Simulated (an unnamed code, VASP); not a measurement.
## Si3Sb2: VASP beside the unnamed code

```
Si Sb
1.0
     3.98270    0.00000    0.00000
    -1.99135    3.44912    0.00000
     0.00000    0.00000    8.97277
Si Sb
3 2
Direct
  0.00000 0.00000 0.00000
  0.33333 0.66667 0.45947
  0.66667 0.33333 0.54053
  0.33333 0.66667 0.16601
  0.66667 0.33333 0.83399
```

Alike in both runs: functional PBE; k mesh 12 × 12 × 4; occupations gaussian, width 0.1 eV; no spin polarisation.

The unnamed code relaxed the structure, and its values are those at the end. VASP's run is a single point on that final structure, the one shown.

|  | VASP | unnamed code |
| --- | --- | --- |
| version | VASP 6.6.1 | unnamed code |
| potentials or method | VASP PAW PBE potentials, release 64 (Si, Sb) | scalar-relativistic, plane waves, PAW |
| plane-wave cutoff (eV) | 520 | 420 |
| valence electrons in the cell | 22 | 42 |

The unnamed code gave:

```
gap on the k mesh at the Fermi level (eV) : none
pressure (GPa)                            : 0.0
rms of the force components (eV/Å)        : 0.000
```

Question: Which values does VASP return?

Answer: gap on the k mesh at the Fermi level (eV): none; pressure (GPa): 0.1; rms of the force components (eV/Å): 0.012.

A gap of «none» marks a metal or a gap that the smearing closes. VASP's potentials hold 22 valence electrons a cell and the unnamed code's 42, so a difference there can come from the potentials and not from the codes.

Spin-orbit coupling is off throughout.

Run times:

|  | VASP | unnamed code |
| --- | --- | --- |
| wall time | not given | 90 s |
| run on | 1 core | 1 thread |
| processor | Intel Xeon 8259CL | Arm Neoverse V1 |
| launch command | `mpirun -np 1 vasp_std > vasp.out` | `dft run input.yaml --threads 1 --pin off --max-ram 2560MiB --backend cpu --events-out ev --progress --plain --runs-dir out` |

Each run was timed once on a host shared with other jobs, which can slow it. The unnamed code's time covers its whole relaxation, of 7 steps. The unnamed code was a development build. These times show the scale of the cost.
